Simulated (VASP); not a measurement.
# ZrSi2O6 (C2) in VASP: single point with PBE

Aim: the single point of ZrSi2O6 with PBE.

Everything below comes from runs of VASP 6.6.1. Logs are shortened: lines on timing, memory, paths and dates and some standing lists are left out, and cuts for length are marked.

## 1. The cell of the first run

The structure is monoclinic, space group C2 (No. 5). The conventional cell has a = 9.973 Å, b = 5.002 Å, c = 5.894 Å, α = 90.00°, β = 91.81°, γ = 90.00°. Within 2.6 Å of Zr (site symmetry 2) lie 4 O at 1.96 to 1.97 Å. Si (site symmetry 1) has 4 O at 1.63 to 1.64 Å within 2.2 Å. O (site symmetry 1) has 1 Si at 1.63 Å and 1 Zr at 1.96 Å within 2.2 Å. Within 2.2 Å of O (site symmetry 1) lie 2 Si at 1.64 Å. Within 2.2 Å of O (site symmetry 1) lie 1 Si at 1.63 Å and 1 Zr at 1.97 Å.

## 2. Single point, PBE

INCAR

```
PREC = Accurate
ENCUT = 600
EDIFF = 1E-6
ISMEAR = 0
SIGMA = 0.01
LREAL = F
LASPH = T
NELM = 120
ALGO = Normal
ISIF = 2
LWAVE = F
LCHARG = F
GGA = PE
NBANDS = 38
GGA_COMPAT = F
```

KPOINTS

```
regular mesh
0
Gamma
  6 6 4
```

POSCAR

```
ZrSi2O6
1.0
    4.9865674319     -2.5009887298     -0.0014332904
    4.9865674319      2.5009887298     -0.0014332904
   -0.1845968395      0.0000000000      5.8907480945
Zr Si O
1 2 6
Direct
    0.4566204649      0.5433795351      0.0000000000
    0.5200618128      0.9860539945      0.6547498396
    0.0139460055      0.4799381872      0.3452501604
    0.7913437813      0.4309563697      0.2032401067
    0.3078157169      0.1529702782      0.4299347361
    0.5690436303      0.2086562187      0.7967598933
    0.1235114956      0.6293620764      0.1836182395
    0.8470297218      0.6921842831      0.5700652639
    0.3706379236      0.8764885044      0.8163817605
```

Potentials or basis: VASP PAW PBE potentials, release 64 (Zr_sv, Si, O).

Started as:

```
$ cat potpaw_PBE.64/Zr_sv/POTCAR potpaw_PBE.64/Si/POTCAR potpaw_PBE.64/O/POTCAR > POTCAR
$ mpirun -np 1 vasp_std > vasp.out
```

OUTCAR:

```text
PREC = Accurate
   ENCUT = 600
   EDIFF = 1E-6
   ISMEAR = 0
   LREAL = F
   LASPH = T
   NELM = 120
   ISIF = 2
   GGA = PE

 ion  position               nearest neighbor table
   1  0.457  0.543  0.000-   4 1.96   6 1.96   7 1.97   9 1.97   2 3.43   3 3.43   3 3.51   2 3.51

   2  0.520  0.986  0.655-   6 1.63   9 1.63   5 1.64   8 1.64   3 3.09   3 3.09   1 3.43   1 3.51

   3  0.014  0.480  0.345-   4 1.63   7 1.63   8 1.64   5 1.64   2 3.09   2 3.09   1 3.43   1 3.51

   4  0.791  0.431  0.203-   3 1.63   1 1.96
   5  0.308  0.153  0.430-   2 1.64   3 1.64
   6  0.569  0.209  0.797-   2 1.63   1 1.96
   7  0.124  0.629  0.184-   3 1.63   1 1.97
   8  0.847  0.692  0.570-   3 1.64   2 1.64
   9  0.371  0.876  0.816-   2 1.63   1 1.97

  LATTYP: Found a base centered monoclinic cell.
 ALAT       =     9.9731352758
 B/A-ratio  =     0.5015451331
 C/A-ratio  =     0.5909515467
 COS(beta)  =    -0.0316086527

  Lattice vectors:

 A1 = (   4.9865674319,  -2.5009887298,  -0.0014332904)
 A2 = (   4.9865674319,   2.5009887298,  -0.0014332904)
 A3 = (  -0.1845968395,   0.0000000000,   5.8907480945)

Analysis of symmetry for initial positions (statically):
=====================================================================
 Subroutine PRICEL returns:
 Original cell was already a primitive cell.

 Routine SETGRP: Setting up the symmetry group for a
 base centered monoclinic supercell.

 Subroutine GETGRP returns: Found  2 space group operations
 (whereof  2 operations were pure point group operations)
 out of a pool of  4 trial point group operations.

The static configuration has the point symmetry C_2 .

Analysis of symmetry for dynamics (positions and initial velocities):
=====================================================================
 Subroutine PRICEL returns:
 Original cell was already a primitive cell.

 Routine SETGRP: Setting up the symmetry group for a
 base centered monoclinic supercell.

 Subroutine GETGRP returns: Found  2 space group operations
 (whereof  2 operations were pure point group operations)
 out of a pool of  4 trial point group operations.

The dynamic configuration has the point symmetry C_2 .

 Subroutine INISYM returns: Found  2 space group operations
 (whereof  2 operations are pure point group operations),
 and found     1 'primitive' translations

----------------------------------------------------------------------------------------

                                     Primitive cell
[... 108 lines left out ...]
   NSW    =      0    number of steps for IOM
   IBRION =     -1    ionic relax: 0-MD 1-quasi-New 2-CG
   NFREE  =      0    steps in history (QN), initial steepest desc. (CG)
   ISIF   =      2    stress and relaxation
   ISYM   =      2    0-nonsym 1-usesym 2-fastsym
   POTIM  = 0.5000    time-step for ionic-motion
   TEBEG  =    0.0;   TEEND  =   0.0 temperature during run
   PSTRESS=    0.0 pullay stress
   NELECT =      56.0000    total number of electrons
   NUPDOWN=      -1.0000    fix difference up-down
   EMIN   =  10.00;   EMAX   =-10.00  energy-range for DOS
   EFERMI =   0.00;   METHOD = LEGACY
   ISMEAR =     0;   SIGMA  =   0.01  broadening in eV -4-tet -1-fermi 0-gaus
   EFERMI_NEDOS =   21; number of points for ismear=-14 and -15
   IALGO  =     38    algorithm
   IMIX   =      4    mixing-type and parameters
     AMIX     =   0.40;   BMIX     =  1.00
     AMIX_MAG =   1.60;   BMIX_MAG =  1.00
  volume/ion in A,a.u.               =      16.33       110.17
  Fermi-wavevector in a.u.,A,eV,Ry     =   1.186955  2.243019 19.168727  1.408862
  Thomas-Fermi vector in A             =   2.323116
   LORBIT       =      0    0 simple, 1 ext, 2 COOP (PROOUT), +10 PAW based schemes
   GGA     = PE    functional components
   LHFCALC =     F    Hartree Fock is set to
   AEXX    =    0.0000 exact exchange contribution
   IVDW    =     0    specifies the selected vdW correction
   LEPSILON=     F    determine dielectric tensor
   LRPA    =     F    only Hartree local field effects (RPA)
 non-spin polarized calculation
 Gauss-broadening in eV      SIGMA  =   0.01
  energy-cutoff  :      600.00
  volume of cell :      146.93
 maximum number of plane-waves:      4920
 NGX is ok and might be reduce to    48
   NGX = 23   NGY = 23   NGZ = 23

 number of electron      56.0000009 magnetization

 Free energy of the ion-electron system (eV)
  ---------------------------------------------------
  ext. energy  EPLUGINS =         0.00000000
  ---------------------------------------------------
  free energy    TOTEN  =       -75.61598042 eV

  energy without entropy =      -75.61598042  energy(sigma->0) =      -75.61598042

 E-fermi :   0.2874     XC(G=0):  -8.3364

 val. band max:        0.1860218302   @ k =   0.0000   0.0000   0.5000
 cond. band min:       5.3526629654   @ k =   0.0000   0.0000   0.0000
 fundamental gap:      5.1666411351
 Fermi energy:         0.2874026218

 k-point     1 :       0.0000    0.0000    0.0000
  band No.  band energies     occupation
      1     -46.8443      2.00000
      2     -25.1895      2.00000
      3     -25.1859      2.00000
      4     -25.1719      2.00000
      5     -18.5322      2.00000
      6     -17.0677      2.00000
[... 973 lines left out ...]
     37       9.8776      0.00000
     38      10.6287      0.00000

 [... further k-points ...]
[... 5 lines left out ...]
  --------------------------------------------------------------------------------------
  -------------------------------------------------------------------------------------
  Total        0.0487719     -0.0569636      0.0053389      0.0000000      0.0000000     -0.0290789
  in kB        0.5318273     -0.6211518      0.0582175      0.0000000      0.0000000     -0.3170874
  external PRESSURE =      -0.0103690 kB  Pullay stress =       0.0000000 kB

 VOLUME and BASIS-vectors are now :
 -----------------------------------------------------------------------------
  energy-cutoff  :      600.00
  volume of cell :      146.93
      direct lattice vectors                 reciprocal lattice vectors
     4.986567432 -2.500988730 -0.001433290     0.100270278 -0.199920933  0.003142144
     4.986567432  2.500988730 -0.001433290     0.100270278  0.199920933  0.003142144
    -0.184596839  0.000000000  5.890748095     0.000048794  0.000000000  0.169759255

 POSITION                                       TOTAL-FORCE (eV/Angst)
 -----------------------------------------------------------------------------------
      4.98657      0.21698     -0.00143         0.000000      0.007600      0.000000
      7.38948      1.16544      3.85481         0.007679     -0.014577     -0.011566
      2.39905      1.16544      2.03307        -0.007679     -0.014577      0.011566
      6.05756     -0.90132      1.19548        -0.002644     -0.003356      0.003699
      2.21838     -0.38727      2.53198         0.004545      0.001482      0.004442
      3.73097     -0.90132      4.69240         0.002644     -0.003356     -0.003699
      3.72036      1.26513      1.08057         0.003355      0.012650     -0.000343
      7.57016     -0.38727      3.35590        -0.004545      0.001482     -0.004442
      6.06818      1.26513      4.80731        -0.003355      0.012650      0.000343
 -----------------------------------------------------------------------------------
    total drift:                                0.000000      0.000780     -0.000000

  FREE ENERGIE OF THE ION-ELECTRON SYSTEM (eV)
  ---------------------------------------------------
  free  energy   TOTEN  =       -75.6159804236 eV

  energy  without entropy=      -75.6159804236  energy(sigma->0) =      -75.61598042
```

OSZICAR:

```text
N       E                     dE             d eps       ncg     rms          rms(c)
DAV:   1     0.465446109223E+03    0.46545E+03   -0.31554E+04  3572   0.152E+03
DAV:   2    -0.509534151737E+02   -0.51640E+03   -0.50312E+03  4596   0.360E+02
DAV:   3    -0.873271000388E+02   -0.36374E+02   -0.36222E+02  4872   0.986E+01
DAV:   4    -0.886292217583E+02   -0.13021E+01   -0.12984E+01  5564   0.146E+01
DAV:   5    -0.886817166974E+02   -0.52495E-01   -0.52492E-01  4742   0.186E+00    0.362E+01
DAV:   6    -0.755046849984E+02    0.13177E+02   -0.56093E+01  4294   0.427E+01    0.144E+01
DAV:   7    -0.755943858556E+02   -0.89701E-01   -0.26987E+00  5060   0.897E+00    0.878E+00
DAV:   8    -0.756088953449E+02   -0.14509E-01   -0.31350E-01  4538   0.381E+00    0.114E+00
DAV:   9    -0.756110900106E+02   -0.21947E-02   -0.50124E-02  4912   0.135E+00    0.652E-01
DAV:  10    -0.756154052602E+02   -0.43152E-02   -0.98288E-03  4418   0.715E-01    0.203E-01
DAV:  11    -0.756156455972E+02   -0.24034E-03   -0.10486E-03  4752   0.260E-01    0.104E-01
DAV:  12    -0.756159647994E+02   -0.31920E-03   -0.43019E-04  4050   0.133E-01    0.314E-02
DAV:  13    -0.756159683868E+02   -0.35874E-05   -0.44261E-05  4840   0.528E-02    0.153E-02
DAV:  14    -0.756159799374E+02   -0.11551E-04   -0.18198E-05  4302   0.294E-02    0.896E-03
DAV:  15    -0.756159804236E+02   -0.48622E-06   -0.28328E-06  4072   0.111E-02
   1 F= -.75615980E+02 E0= -.75615980E+02  d E =-.903637E-49
```

stdout:

```text
POSCAR found type information on POSCAR ZrSiO
 POSCAR found :  3 types and       9 ions
 scaLAPACK will be used
 LDA part: xc-table for (Slater+PW92), standard interpolation
 POSCAR, INCAR and KPOINTS ok, starting setup
 FFT: planning ... GRIDC
 FFT: planning ... GRID_SOFT
 FFT: planning ... GRID
 WAVECAR not read
 entering main loop
```

Wall time 6.6 min (1 thread of Oxide Virtual Turin-like, shared host); peak memory 0.45 GiB.

Results:

- Free energy: -75.6160 eV
- Pressure: 0.0 GPa
- Largest force: 0.020 eV/Å
- Band gap on the k mesh: 5.17 eV (least direct gap 5.41 eV)

Forces in eV/Å, atoms in the order of the input:
```
Zr   0.000  0.008  0.000
Si   0.008 -0.015 -0.012
Si  -0.008 -0.015  0.012
O   -0.003 -0.003  0.004
O    0.005  0.001  0.004
O    0.003 -0.003 -0.004
O    0.003  0.013  0.000
O   -0.005  0.001 -0.004
O   -0.003  0.013  0.000
```

Stress tensor (GPa, compression positive):
```
 0.05  0.00 -0.03
 0.00 -0.06  0.00
-0.03  0.00  0.01
```

Levels at points of the mesh, in eV from the valence-band top:
| k point | band 24 | band 25 | band 26 | band 27 | band 28 | band 29 | band 30 | band 31 | band 32 | band 33 |
| --- | --- | --- | --- | --- | --- | --- | --- | --- | --- | --- |
| (0.00, 0.00, 0.00) | -0.96 | -0.77 | -0.56 | -0.26 | -0.24 | 5.17 | 5.69 | 5.76 | 6.57 | 6.92 |
| (0.50, 0.00, 0.00) | -1.06 | -0.94 | -0.74 | -0.37 | -0.09 | 5.57 | 5.92 | 6.57 | 6.66 | 7.28 |
| (0.50, 0.50, 0.00) | -1.07 | -0.92 | -0.58 | -0.46 | -0.06 | 5.48 | 6.11 | 6.13 | 6.65 | 7.06 |
| (0.00, 0.00, 0.50) | -1.15 | -0.74 | -0.62 | -0.05 | 0.00 | 5.62 | 5.68 | 6.67 | 6.86 | 6.92 |
| (0.50, 0.00, 0.50) | -1.09 | -0.87 | -0.56 | -0.44 | -0.16 | 5.64 | 5.92 | 6.49 | 6.84 | 7.29 |
| (0.50, 0.50, 0.50) | -1.21 | -0.79 | -0.75 | -0.47 | -0.33 | 5.50 | 6.07 | 6.18 | 6.60 | 6.87 |
